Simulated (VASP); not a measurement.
# BaTiO3 (Amm2) in VASP: notebook

Aim: see how the results for BaTiO3 move with the level of theory and the settings. Levels: PBE, r2SCAN. Tasks: single point.

Program: VASP 6.6.1. These are calculated values, not measurements. Logs are shortened: lines on timing, memory, paths and dates and some standing lists are left out, and cuts for length are marked.

### Step 1. The cell of the first run

The structure is orthorhombic, space group Amm2 (No. 38). Conventional cell: a = 4.051 Å, b = 5.894 Å, c = 5.946 Å, α = 90.00°, β = 90.00°, γ = 90.00°. Within 3.7 Å of Ba (site symmetry mm2) lie 12 O at 2.83 to 3.12 Å and 8 Ti at 3.52 to 3.68 Å. Within 2.5 Å of Ti (site symmetry mm2) lie 6 O at 1.88 to 2.31 Å. Within 2.7 Å of O (site symmetry mm2) lie 2 Ti at 2.04 Å. Within 2.5 Å of O (site symmetry m) lie 2 Ti at 1.88 to 2.31 Å.

### Step 2. Single point, PBE (14.20 Å³/atom)

INCAR

```
SYSTEM = BaTiO3
PREC = Accurate
ENCUT = 520
EDIFF = 1E-6
ISMEAR = 0
SIGMA = 0.01
LREAL = .FALSE.
LASPH = .TRUE.
NELM = 60
ALGO = Normal
ISIF = 2
LWAVE = .FALSE.
LCHARG = .FALSE.
GGA = PE
NBANDS = 28
```

KPOINTS

```
Automatic mesh
0
G
  6 6 6
  0 0 0
```

POSCAR

```
BaTiO3
1.0
    4.0505518780      0.0000000000      0.0000000000
    0.0000000000      2.9470422921      2.9730569539
    0.0000000000     -2.9470422921      2.9730569539
Ba Ti O
1 1 3
Direct
    0.0000000000      0.0117178196      0.0117178196
    0.5000000000      0.5279341930      0.5279341930
    0.0000000000      0.4874475652      0.4874475652
    0.5000000000      0.4932581923      0.9765222300
    0.5000000000      0.9765222300      0.4932581923
```

Potentials or basis: VASP PAW PBE potentials, release 64 (Ba_sv, Ti_sv, O).

The run is started by

```sh
> cat potpaw_PBE.64/Ba_sv/POTCAR potpaw_PBE.64/Ti_sv/POTCAR potpaw_PBE.64/O/POTCAR > POTCAR
> mpirun -np 1 vasp_std > vasp.out
```

OUTCAR:

```text
SYSTEM = BaTiO3
   PREC = Accurate
   ENCUT = 520
   EDIFF = 1E-6
   ISMEAR = 0
   LREAL = .FALSE.
   LASPH = .TRUE.
   NELM = 60
   ISIF = 2
   GGA = PE

 ion  position               nearest neighbor table
   1  0.000  0.012  0.012-   3 2.83   4 2.86   5 2.86   4 2.86   5 2.86   3 2.95   3 2.95   5 2.97
                             4 2.97   5 2.97   4 2.97   3 3.12   2 3.52   2 3.52   2 3.58   2 3.58
   2  0.500  0.528  0.528-   4 1.88   5 1.88   3 2.04   3 2.04   5 2.31   4 2.31   1 3.52   1 3.52
                             1 3.58   1 3.58   1 3.58   1 3.58   1 3.68   1 3.68
   3  0.000  0.487  0.487-   2 2.04   2 2.04   1 2.83   1 2.95   1 2.95   1 3.12
   4  0.500  0.493  0.977-   2 1.88   2 2.31   1 2.86   1 2.86   1 2.97   1 2.97
   5  0.500  0.977  0.493-   2 1.88   2 2.31   1 2.86   1 2.86   1 2.97   1 2.97

  LATTYP: Found a base centered orthorhombic cell.
 ALAT       =     5.8940845842
 B/A-ratio  =     1.0088273799
 C/A-ratio  =     0.6872232355

  Lattice vectors:

 A1 = (   0.0000000000,   2.9470422921,  -2.9730569539)
 A2 = (   0.0000000000,   2.9470422921,   2.9730569539)
 A3 = (   4.0505518780,   0.0000000000,   0.0000000000)

Analysis of symmetry for initial positions (statically):
=====================================================================
 Subroutine PRICEL returns:
 Original cell was already a primitive cell.

 Routine SETGRP: Setting up the symmetry group for a
 base centered orthorhombic supercell.

 Subroutine GETGRP returns: Found  4 space group operations
 (whereof  4 operations were pure point group operations)
 out of a pool of  8 trial point group operations.

The static configuration has the point symmetry C_2v.

Analysis of symmetry for dynamics (positions and initial velocities):
=====================================================================
 Subroutine PRICEL returns:
 Original cell was already a primitive cell.

 Routine SETGRP: Setting up the symmetry group for a
 base centered orthorhombic supercell.

 Subroutine GETGRP returns: Found  4 space group operations
 (whereof  4 operations were pure point group operations)
 out of a pool of  8 trial point group operations.

The dynamic configuration has the point symmetry C_2v.

 Subroutine INISYM returns: Found  4 space group operations
 (whereof  4 operations are pure point group operations),
 and found     1 'primitive' translations

----------------------------------------------------------------------------------------

                                     Primitive cell

  volume of cell :      70.9796

  direct lattice vectors                    reciprocal lattice vectors
     4.050551878  0.000000000  0.000000000     0.246879939  0.000000000  0.000000000
     0.000000000  2.947042292  2.973056954     0.000000000  0.169661630  0.168177067
     0.000000000 -2.947042292  2.973056954     0.000000000 -0.169661630  0.168177067

  length of vectors
     4.050551878  4.186182739  4.186182739     0.246879939  0.238890341  0.238890341

  position of ions in fractional coordinates (direct lattice)
     0.000000000  0.011717820  0.011717820
     0.500000000  0.527934193  0.527934193
     0.000000000  0.487447565  0.487447565
     0.500000000  0.493258192  0.976522230
     0.500000000  0.976522230  0.493258192

  ion indices of the primitive-cell ions
   primitive index   ion index
                 1           1
                 2           2
                 3           3
                 4           4
                 5           5

----------------------------------------------------------------------------------------

 KPOINTS: Automatic mesh

Automatic generation of k-mesh.
 Grid dimensions read from file:
 generate k-points for:    6    6    6

 Generating k-lattice:

  Cartesian coordinates                     Fractional coordinates (reciprocal lattice)
     0.041146656  0.000000000  0.000000000     0.166666667  0.000000000  0.000000000
     0.000000000  0.028276938  0.028029511     0.000000000  0.166666667  0.000000000
     0.000000000 -0.028276938  0.028029511     0.000000000  0.000000000  0.166666667

  Length of vectors
     0.041146656  0.039815057  0.039815057

  Shift w.r.t. Gamma in fractional coordinates (k-lattice)
     0.000000000  0.000000000  0.000000000

 Subroutine IBZKPT returns following result:
 ===========================================

 Found     52 irreducible k-points:

 Following reciprocal coordinates:
            Coordinates               Weight
  0.000000  0.000000  0.000000      1.000000
  0.166667  0.000000  0.000000      2.000000
  0.333333  0.000000  0.000000      2.000000
  0.500000  0.000000  0.000000      1.000000
  0.000000  0.166667  0.000000      4.000000
  0.166667  0.166667  0.000000      8.000000
[... 16 lines left out ...]
  0.333333  0.333333  0.166667      8.000000
  0.500000  0.333333  0.166667      4.000000
 [... further k-points ...]
   k-points           NKPTS =     52   k-points in BZ     NKDIM =     52   number of bands    NBANDS=     28
   number of dos      NEDOS =    301   number of ions     NIONS =      5
   total plane-waves  NPLWV =  30720
   dimension x,y,z NGX =    30 NGY =   32 NGZ =   32
   dimension x,y,z NGXF=    60 NGYF=   64 NGZF=   64
   ions per type =               1   1   3
   NGX,Y,Z   is equivalent  to a cutoff of  12.31, 12.71, 12.71 a.u.
   NGXF,Y,Z  is equivalent  to a cutoff of  24.63, 25.42, 25.42 a.u.
 SYSTEM =  BaTiO3
   PREC   = accura    normal or accurate (medium, high low for compatibility)
   ISTART =      0    job   : 0-new  1-cont  2-samecut
   ICHARG =      2    charge: 1-file 2-atom 10-const
   ISPIN  =      1    spin polarized calculation?
   LNONCOLLINEAR =      F non collinear calculations
   LSORBIT =      F    spin-orbit coupling
   LASPH  =      T    aspherical Exc in radial PAW
   ENCUT  =  520.0 eV  38.22 Ry    6.18 a.u.   7.53  7.78  7.78*2*pi/ulx,y,z
   NELM   =     60;   NELMIN=  2; NELMDL= -5     # of ELM steps
   EDIFF  = 0.1E-05   stopping-criterion for ELM
   LREAL  =      F    real-space projection
   EDIFFG = 0.1E-04   stopping-criterion for IOM
   NSW    =      0    number of steps for IOM
   IBRION =     -1    ionic relax: 0-MD 1-quasi-New 2-CG
   NFREE  =      0    steps in history (QN), initial steepest desc. (CG)
   ISIF   =      2    stress and relaxation
   ISYM   =      2    0-nonsym 1-usesym 2-fastsym
   POTIM  = 0.5000    time-step for ionic-motion
   TEBEG  =    0.0;   TEEND  =   0.0 temperature during run
   PSTRESS=    0.0 pullay stress
   NELECT =      40.0000    total number of electrons
   NUPDOWN=      -1.0000    fix difference up-down
   EMIN   =  10.00;   EMAX   =-10.00  energy-range for DOS
   EFERMI =   0.00;   METHOD = LEGACY
   ISMEAR =     0;   SIGMA  =   0.01  broadening in eV -4-tet -1-fermi 0-gaus
   EFERMI_NEDOS =   21; number of points for ismear=-14 and -15
   IALGO  =     38    algorithm
   IMIX   =      4    mixing-type and parameters
     AMIX     =   0.40;   BMIX     =  1.00
     AMIX_MAG =   1.60;   BMIX_MAG =  1.00
  volume/ion in A,a.u.               =      14.20        95.80
  Fermi-wavevector in a.u.,A,eV,Ry     =   1.352229  2.555342 24.878568  1.828523
  Thomas-Fermi vector in A             =   2.479585
   LORBIT       =      0    0 simple, 1 ext, 2 COOP (PROOUT), +10 PAW based schemes
   GGA     = PE    functional components
   LHFCALC =     F    Hartree Fock is set to
   AEXX    =    0.0000 exact exchange contribution
   IVDW    =     0    specifies the selected vdW correction
   LEPSILON=     F    determine dielectric tensor
   LRPA    =     F    only Hartree local field effects (RPA)
 non-spin polarized calculation
 Gauss-broadening in eV      SIGMA  =   0.01
  energy-cutoff  :      520.00
  volume of cell :       70.98
 maximum number of plane-waves:      1927
   NGX = 15   NGY = 15   NGZ = 15

 number of electron      39.9999986 magnetization

 Free energy of the ion-electron system (eV)
  ---------------------------------------------------
  ext. energy  EPLUGINS =         0.00000000
  ---------------------------------------------------
  free energy    TOTEN  =       -39.98829226 eV

  energy without entropy =      -39.98829226  energy(sigma->0) =      -39.98829226

 E-fermi :   3.2735     XC(G=0): -10.7027

 val. band max:        3.0855150211   @ k =   0.5000   0.5000   0.5000
 cond. band min:       5.2861916788   @ k =   0.0000   0.0000   0.0000
 fundamental gap:      2.2006766578
 Fermi energy:         3.2735433969

 k-point     1 :       0.0000    0.0000    0.0000
  band No.  band energies     occupation
      1     -53.5311      2.00000
      2     -29.7828      2.00000
      3     -29.7670      2.00000
      4     -29.7031      2.00000
      5     -22.0616      2.00000
      6     -13.5655      2.00000
[... 20 lines left out ...]
     27       8.1778      0.00000
     28       9.3366      0.00000

 k-point     2 :       0.1667    0.0000    0.0000
  band No.  band energies     occupation
      1     -53.5309      2.00000
      2     -29.7824      2.00000
      3     -29.7666      2.00000
      4     -29.7134      2.00000
      5     -22.0417      2.00000
      6     -13.5649      2.00000
[... 20 lines left out ...]
     27       8.6203      0.00000
     28       9.9860      0.00000

 k-point     3 :       0.3333    0.0000    0.0000
  band No.  band energies     occupation
      1     -53.5305      2.00000
      2     -29.7816      2.00000
      3     -29.7658      2.00000
      4     -29.7339      2.00000
      5     -22.0013      2.00000
      6     -13.6201      2.00000
[... 20 lines left out ...]
     27       9.5124      0.00000
     28      10.8829      0.00000

 k-point     4 :       0.5000    0.0000    0.0000
  band No.  band energies     occupation
      1     -53.5303      2.00000
      2     -29.7812      2.00000
      3     -29.7654      2.00000
      4     -29.7441      2.00000
      5     -21.9808      2.00000
      6     -13.6669      2.00000
[... 578 lines left out ...]
     27      10.1356      0.00000
     28      10.8359      0.00000

 k-point    23 :       0.3333    0.3333    0.1667
  band No.  band energies     occupation
      1     -53.5300      2.00000
      2     -29.7975      2.00000
      3     -29.7762      2.00000
      4     -29.7325      2.00000
      5     -21.9566      2.00000
      6     -13.3211      2.00000
[... 20 lines left out ...]
     27      10.6802      0.00000
     28      10.8497      0.00000

 k-point    24 :       0.5000    0.3333    0.1667
  band No.  band energies     occupation
      1     -53.5298      2.00000
      2     -29.7970      2.00000
      3     -29.7758      2.00000
      4     -29.7425      2.00000
      5     -21.9408      2.00000
      6     -13.2793      2.00000
[... 20 lines left out ...]
     27      10.7534      0.00000
     28      11.0902      0.00000

 [... further k-points ...]
[... 5 lines left out ...]
  --------------------------------------------------------------------------------------
  -------------------------------------------------------------------------------------
  Total       -2.9865215     -3.0462683     -2.7606700      0.0000000      0.0000000      0.0000000
  in kB      -67.4128107    -68.7614371    -62.3148125      0.0000000      0.0000000      0.0000000
  external PRESSURE =     -66.1630201 kB  Pullay stress =       0.0000000 kB

 VOLUME and BASIS-vectors are now :
 -----------------------------------------------------------------------------
  energy-cutoff  :      520.00
  volume of cell :       70.98
      direct lattice vectors                 reciprocal lattice vectors
     4.050551878  0.000000000  0.000000000     0.246879939  0.000000000  0.000000000
     0.000000000  2.947042292  2.973056954     0.000000000  0.169661630  0.168177067
     0.000000000 -2.947042292  2.973056954     0.000000000 -0.169661630  0.168177067

 POSITION                                       TOTAL-FORCE (eV/Angst)
 -----------------------------------------------------------------------------------
      0.00000      0.00000      0.06968         0.000000     -0.000000      0.025265
      2.02528      0.00000      3.13916         0.000000     -0.000000      0.556678
      0.00000      0.00000      2.89842         0.000000     -0.000000      0.072158
      2.02528     -1.42420      4.36974         0.000000      0.392591     -0.327051
      2.02528      1.42420      4.36974         0.000000     -0.392591     -0.327051
 -----------------------------------------------------------------------------------
    total drift:                                0.000000      0.000000     -0.000585

  FREE ENERGIE OF THE ION-ELECTRON SYSTEM (eV)
  ---------------------------------------------------
  free  energy   TOTEN  =       -39.9882922623 eV

  energy  without entropy=      -39.9882922623  energy(sigma->0) =      -39.98829226
```

Wall time 60 s (1 thread of Intel Xeon 6975P-C (Granite Rapids), shared host); peak memory 0.24 GiB.

What came out:

| Quantity | Value |
| --- | --- |
| Free energy | -39.9883 eV |
| Pressure | -6.6 GPa |
| Largest force | 0.557 eV/Å |
| Band gap on the k mesh | 2.20 eV (least direct gap 2.76 eV) |

Forces in eV/Å, atoms in the order of the input:
```
Ba   0.000  0.000  0.025
Ti   0.000  0.000  0.557
O    0.000  0.000  0.072
O    0.000  0.393 -0.327
O    0.000 -0.393 -0.327
```

Caveat: the cell stands under tension; spin-orbit coupling is left out, which moves the levels of the heavy elements. A hybrid or GW would open this gap; PBE tends to underestimate it.

### Step 3. Single point, r2SCAN (12.24 Å³/atom)

This run uses another cell than the first one, of 12.24 Å³/atom.

POSCAR

```
BaTiO3
1.0
    3.8825056752      0.0000000000      0.0000000000
    0.0000000000      2.7994085028      2.8155370493
    0.0000000000     -2.7994085028      2.8155370493
Ba Ti O
1 1 3
Direct
    0.0000000000      0.0084123025      0.0084123025
    0.5000000000      0.5239607255      0.5239607255
    0.0000000000      0.4903884368      0.4903884368
    0.5000000000      0.4939726215      0.9801459137
    0.5000000000      0.9801459137      0.4939726215
```

INCAR.step1

```
  ALGO = Normal
  EDIFF = 1E-4
  ENCUT = 520
  GGA = PE
  ISMEAR = 0
  LASPH = T
  LCHARG = F
  LREAL = F
  LWAVE = T
  NBANDS = 28
  NELM = 60
  PREC = Accurate
  SIGMA = 0.01
```

INCAR.step2

```
  ALGO = Normal
  EDIFF = 1E-7
  ENCUT = 520
  ISIF = 2
  ISMEAR = 0
  ISTART = 1
  LASPH = T
  LCHARG = F
  LMIXTAU = T
  LREAL = F
  LWAVE = F
  METAGGA = R2SCAN
  NBANDS = 28
  NELM = 60
  PREC = Accurate
  SIGMA = 0.01
```

KPOINTS

```
k-points
0
Gamma
  6 6 6
```

Potentials or basis: VASP PAW PBE potentials, release 64 (Ba_sv, Ti_sv, O).

The run is started by

```sh
> cat potpaw_PBE.64/Ba_sv/POTCAR potpaw_PBE.64/Ti_sv/POTCAR potpaw_PBE.64/O/POTCAR > POTCAR
> cp INCAR.step1 INCAR
> mpirun -np 1 vasp_std > vasp.out
> cp INCAR.step2 INCAR
> mpirun -np 1 vasp_std > vasp.out
```

It took 2.8 min on 1 thread of Intel Xeon 6975P-C (Granite Rapids), shared host; peak memory 0.23 GiB.

Results (log left out):

```yaml
Free_energy: -74.0665 eV
Pressure: 14.7 GPa
Largest_force: 0.912 eV/Å
Band_gap_on_the_k_mesh: 2.81 eV (least direct gap 3.24 eV)
```

Forces on the atoms (eV/Å):
```
Ba   0.000  0.000 -0.103
Ti   0.000  0.000 -0.912
O    0.000  0.000 -0.047
O    0.000 -0.574  0.531
O    0.000  0.574  0.531
```

Stress tensor (GPa, compression positive):
```
14.74  0.00  0.00
 0.00 15.21  0.00
 0.00  0.00 14.24
```

Levels at points of the mesh, in eV from the valence-band top:
| k point | band 16 | band 17 | band 18 | band 19 | band 20 | band 21 | band 22 | band 23 | band 24 | band 25 |
| --- | --- | --- | --- | --- | --- | --- | --- | --- | --- | --- |
| (0.00, 0.00, 0.00) | -1.50 | -1.26 | -0.55 | -0.52 | -0.43 | 2.81 | 3.06 | 3.13 | 5.17 | 5.23 |
| (0.50, 0.00, 0.00) | -2.35 | -1.78 | -1.59 | -1.27 | -1.14 | 3.26 | 4.40 | 4.62 | 5.15 | 6.88 |
| (0.00, 0.50, 0.00) | -1.99 | -1.97 | -1.75 | -1.01 | -0.83 | 3.07 | 4.47 | 4.49 | 5.16 | 7.11 |
| (0.50, 0.50, 0.00) | -2.87 | -1.72 | -0.94 | -0.90 | -0.09 | 4.52 | 4.54 | 4.92 | 5.71 | 8.74 |
| (0.00, 0.50, 0.50) | -2.91 | -1.64 | -0.93 | -0.85 | -0.31 | 4.47 | 4.53 | 4.81 | 6.07 | 8.69 |
| (0.50, 0.50, 0.50) | -2.42 | -2.38 | -0.22 | -0.03 | 0.00 | 5.06 | 5.11 | 5.25 | 7.38 | 7.56 |

Caveat: the cell stands under pressure; the PAW data sets were made with another functional, which shifts forces and pressure a little; spin-orbit coupling is left out, which moves the levels of the heavy elements. r2SCAN opens gaps a little over a GGA but as a rule still falls short of measured ones.

(Part 1 of 2 ends here.)
